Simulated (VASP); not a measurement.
# Ga2SnSe (P4/mmm) in VASP: single point with PBE

Aim: the single point of Ga2SnSe with PBE.

Everything below comes from runs of VASP 6.6.1. Logs are shortened: lines on timing, memory, paths and dates and some standing lists are left out, and cuts for length are marked.

### Step 1. The cell of the first run

Symmetry: P4/mmm, No. 123, tetragonal system. Conventional cell: a = 4.033 Å, b = 4.033 Å, c = 5.764 Å, α = 90.00°, β = 90.00°, γ = 90.00°. Within 3.6 Å of Ga (site symmetry 4mm) lie 2 Ga at 2.73 to 3.04 Å and 4 Se at 3.16 Å and 4 Sn at 3.23 Å. Sn (site symmetry 4/mmm) has 2 Se at 2.88 Å and 8 Ga at 3.23 Å within 3.8 Å. Within 3.8 Å of Se (site symmetry 4/mmm) lie 2 Sn at 2.88 Å and 8 Ga at 3.16 Å.

The cell was generated, and may not be a known phase.

### Step 2. Single point, PBE

The input, INCAR:

```
SYSTEM = Ga2SnSe
ALGO     = Normal         ! electronic algorithm
EDIFF    = 1E-6           ! SCF threshold, eV
ENCUT    = 500            ! plane-wave cutoff, eV
GGA      = PE             ! functional
GGA_COMPAT= .FALSE.      
ISIF     = 2              ! what is computed and relaxed
ISMEAR   = 0              ! smearing method
LASPH    = .TRUE.         ! aspherical terms in the spheres
LCHARG   = .FALSE.        ! write CHGCAR
LREAL    = .FALSE.        ! projectors in reciprocal space
LWAVE    = .FALSE.        ! write WAVECAR
NBANDS   = 31             ! bands
NELM     = 120            ! most SCF steps
PREC     = Accurate       ! precision mode
SIGMA    = 0.15           ! smearing width, eV
```

The input, KPOINTS:

```
k-points
0
G
  4 4 3
  0 0 0
```

The input, POSCAR:

```
Ga2SnSe
1.0
    4.0327656444      0.0000000000      0.0000000000
    0.0000000000      4.0327656444      0.0000000000
    0.0000000000      0.0000000000      5.7640890522
Ga Sn Se
2 1 1
Direct
    0.0000000000      0.0000000000      0.7634395811
    0.0000000000      0.0000000000      0.2365604189
    0.5000000000      0.5000000000      0.5000000000
    0.5000000000      0.5000000000      0.0000000000
```

Potentials or basis: VASP PAW PBE potentials, release 64 (Ga_d, Sn_d, Se).

Run with:

```console
cat potpaw_PBE.64/Ga_d/POTCAR potpaw_PBE.64/Sn_d/POTCAR potpaw_PBE.64/Se/POTCAR > POTCAR
mpirun -np 1 vasp_std > vasp.out
```

OUTCAR:

```text
SYSTEM = Ga2SnSe
   EDIFF = 1E-6
   ENCUT = 500
   GGA = PE
   ISIF = 2
   ISMEAR = 0
   LASPH = .TRUE.
   LREAL = .FALSE.
   NELM = 120
   PREC = Accurate

 ion  position               nearest neighbor table
   1  0.000  0.000  0.763-   2 2.73   3 3.23   3 3.23   3 3.23   3 3.23
   2  0.000  0.000  0.237-   1 2.73   3 3.23   3 3.23   3 3.23   3 3.23
   3  0.500  0.500  0.500-   4 2.88   4 2.88   1 3.23   2 3.23   1 3.23   2 3.23   1 3.23   2 3.23
                             1 3.23   2 3.23
   4  0.500  0.500  0.000-   3 2.88   3 2.88

  LATTYP: Found a simple tetragonal cell.
 ALAT       =     4.0327656444
 C/A-ratio  =     1.4293141631

  Lattice vectors:

 A1 = (   4.0327656444,   0.0000000000,   0.0000000000)
 A2 = (   0.0000000000,   4.0327656444,   0.0000000000)
 A3 = (   0.0000000000,   0.0000000000,   5.7640890522)

Analysis of symmetry for initial positions (statically):
=====================================================================
 Subroutine PRICEL returns:
 Original cell was already a primitive cell.

 Routine SETGRP: Setting up the symmetry group for a
 simple tetragonal supercell.

 Subroutine GETGRP returns: Found 16 space group operations
 (whereof 16 operations were pure point group operations)
 out of a pool of 16 trial point group operations.

The static configuration has the point symmetry D_4h.

Analysis of symmetry for dynamics (positions and initial velocities):
=====================================================================
 Subroutine PRICEL returns:
 Original cell was already a primitive cell.

 Routine SETGRP: Setting up the symmetry group for a
 simple tetragonal supercell.

 Subroutine GETGRP returns: Found 16 space group operations
 (whereof 16 operations were pure point group operations)
 out of a pool of 16 trial point group operations.

The dynamic configuration has the point symmetry D_4h.

 Subroutine INISYM returns: Found 16 space group operations
 (whereof 16 operations are pure point group operations),
 and found     1 'primitive' translations

----------------------------------------------------------------------------------------

                                     Primitive cell

  volume of cell :      93.7425
[... 75 lines left out ...]
   LNONCOLLINEAR =      F non collinear calculations
   LSORBIT =      F    spin-orbit coupling
   LASPH  =      T    aspherical Exc in radial PAW
   ENCUT  =  500.0 eV  36.75 Ry    6.06 a.u.   7.35  7.35 10.51*2*pi/ulx,y,z
   NELM   =    120;   NELMIN=  2; NELMDL= -5     # of ELM steps
   EDIFF  = 0.1E-05   stopping-criterion for ELM
   LREAL  =      F    real-space projection
   EDIFFG = 0.1E-04   stopping-criterion for IOM
   NSW    =      0    number of steps for IOM
   IBRION =     -1    ionic relax: 0-MD 1-quasi-New 2-CG
   NFREE  =      0    steps in history (QN), initial steepest desc. (CG)
   ISIF   =      2    stress and relaxation
   ISYM   =      2    0-nonsym 1-usesym 2-fastsym
   POTIM  = 0.5000    time-step for ionic-motion
   TEBEG  =    0.0;   TEEND  =   0.0 temperature during run
   PSTRESS=    0.0 pullay stress
   NELECT =      46.0000    total number of electrons
   NUPDOWN=      -1.0000    fix difference up-down
   EMIN   =  10.00;   EMAX   =-10.00  energy-range for DOS
   EFERMI =   0.00;   METHOD = LEGACY
   ISMEAR =     0;   SIGMA  =   0.15  broadening in eV -4-tet -1-fermi 0-gaus
   EFERMI_NEDOS =   21; number of points for ismear=-14 and -15
   IALGO  =     38    algorithm
   IMIX   =      4    mixing-type and parameters
     AMIX     =   0.40;   BMIX     =  1.00
     AMIX_MAG =   1.60;   BMIX_MAG =  1.00
  volume/ion in A,a.u.               =      23.44       158.15
  Fermi-wavevector in a.u.,A,eV,Ry     =   1.291265  2.440136 22.685866  1.667364
  Thomas-Fermi vector in A             =   2.423045
   LORBIT       =      0    0 simple, 1 ext, 2 COOP (PROOUT), +10 PAW based schemes
   GGA     = PE    functional components
   LHFCALC =     F    Hartree Fock is set to
   AEXX    =    0.0000 exact exchange contribution
   IVDW    =     0    specifies the selected vdW correction
   LEPSILON=     F    determine dielectric tensor
   LRPA    =     F    only Hartree local field effects (RPA)
 non-spin polarized calculation
 Gauss-broadening in eV      SIGMA  =   0.15
  energy-cutoff  :      500.00
  volume of cell :       93.74
 maximum number of plane-waves:      2421
 NGX is ok and might be reduce to    30

 number of electron      46.0000030 magnetization

 Free energy of the ion-electron system (eV)
  ---------------------------------------------------
  ext. energy  EPLUGINS =         0.00000000
  ---------------------------------------------------
  free energy    TOTEN  =       -13.50650390 eV

  energy without entropy =      -13.49867672  energy(sigma->0) =      -13.50259031

 E-fermi :   5.6315     XC(G=0): -10.1873

 val. band max:        5.3542581797   @ k =   0.2500   0.2500   0.0000
 cond. band min:       5.7384203223   @ k =   0.0000   0.0000   0.3333
 fundamental gap:      0.3841621427
 Fermi energy:         5.6314709700

 k-point     1 :       0.0000    0.0000    0.0000
  band No.  band energies     occupation
      1     -16.1570      2.00000
      2     -16.1229      2.00000
      3     -16.1229      2.00000
      4     -16.1187      2.00000
      5     -16.1057      2.00000
      6      -9.5612      2.00000
[... 397 lines left out ...]
     30      11.9750      0.00000
     31      11.9750      0.00000

------------------------ aborting loop because EDIFF is reached ----------------------------------------

  FORCE on cell =-STRESS in cart. coord.  units (eV):
  Direction    XX          YY          ZZ          XY          YZ          ZX
  --------------------------------------------------------------------------------------
  -------------------------------------------------------------------------------------
  Total        0.0189056      0.0189056      0.0932037      0.0000000     -0.0000000      0.0000000
  in kB        0.3231210      0.3231210      1.5929679      0.0000000     -0.0000000      0.0000000
  external PRESSURE =       0.7464033 kB  Pullay stress =       0.0000000 kB

 VOLUME and BASIS-vectors are now :
 -----------------------------------------------------------------------------
  energy-cutoff  :      500.00
  volume of cell :       93.74
      direct lattice vectors                 reciprocal lattice vectors
     4.032765644  0.000000000  0.000000000     0.247968786  0.000000000  0.000000000
     0.000000000  4.032765644  0.000000000     0.000000000  0.247968786  0.000000000
     0.000000000  0.000000000  5.764089052     0.000000000  0.000000000  0.173487951

 POSITION                                       TOTAL-FORCE (eV/Angst)
 -----------------------------------------------------------------------------------
      0.00000      0.00000      4.40053         0.000000     -0.000000      0.004422
      0.00000      0.00000      1.36356         0.000000      0.000000     -0.004422
      2.01638      2.01638      2.88204         0.000000     -0.000000      0.000000
      2.01638      2.01638      0.00000         0.000000     -0.000000      0.000000
 -----------------------------------------------------------------------------------
    total drift:                                0.000000      0.000000      0.000000

  FREE ENERGIE OF THE ION-ELECTRON SYSTEM (eV)
  ---------------------------------------------------
  free  energy   TOTEN  =       -13.5065039025 eV

  energy  without entropy=      -13.4986767217  energy(sigma->0) =      -13.50259031
```

stdout:

```text
POSCAR found type information on POSCAR GaSnSe
 POSCAR found :  3 types and       4 ions
 scaLAPACK will be used
 LDA part: xc-table for (Slater+PW92), standard interpolation
 POSCAR, INCAR and KPOINTS ok, starting setup
 FFT: planning ... GRIDC
 FFT: planning ... GRID_SOFT
 FFT: planning ... GRID
 WAVECAR not read
 entering main loop
```

It took 68 s on 1 thread of Intel Xeon 8481C, shared host; peak memory 0.2 GiB.

What came out:

```
Free energy            : -13.5065 eV
Pressure               : 0.1 GPa
Largest force          : 0.004 eV/Å
Band gap on the k mesh : zero (bands 23 and 24 overlap by 2.54 eV)
```

Forces on the atoms (eV/Å):
```
Ga   0.000  0.000  0.004
Ga   0.000  0.000 -0.004
Sn   0.000  0.000  0.000
Se   0.000  0.000  0.000
```

Stress tensor (GPa, compression positive):
```
0.03 0.00 0.00
0.00 0.03 0.00
0.00 0.00 0.16
```

Levels at points of the mesh, in eV from the Fermi level:
| k point | band 20 | band 21 | band 22 | band 23 | band 24 | band 25 | band 26 | band 27 |
| --- | --- | --- | --- | --- | --- | --- | --- | --- |
| (0.00, 0.00, 0.00) | -2.83 | -2.83 | -0.77 | 0.51 | 1.24 | 1.24 | 3.26 | 3.55 |
| (0.50, 0.00, 0.00) | -3.62 | -3.59 | -1.83 | 0.18 | 1.20 | 1.49 | 2.62 | 3.37 |
| (0.50, 0.50, 0.00) | -5.12 | -4.31 | -2.59 | -1.26 | -1.15 | -1.15 | 0.64 | 0.64 |

Caveat: the k points lie up to 0.39 Å⁻¹ apart, too coarse for converged energies and pressures of a metal; spin-orbit coupling is left out, which moves the levels of the heavy elements.

The gap in the log of VASP goes by the Fermi energy; the results here count the filled bands.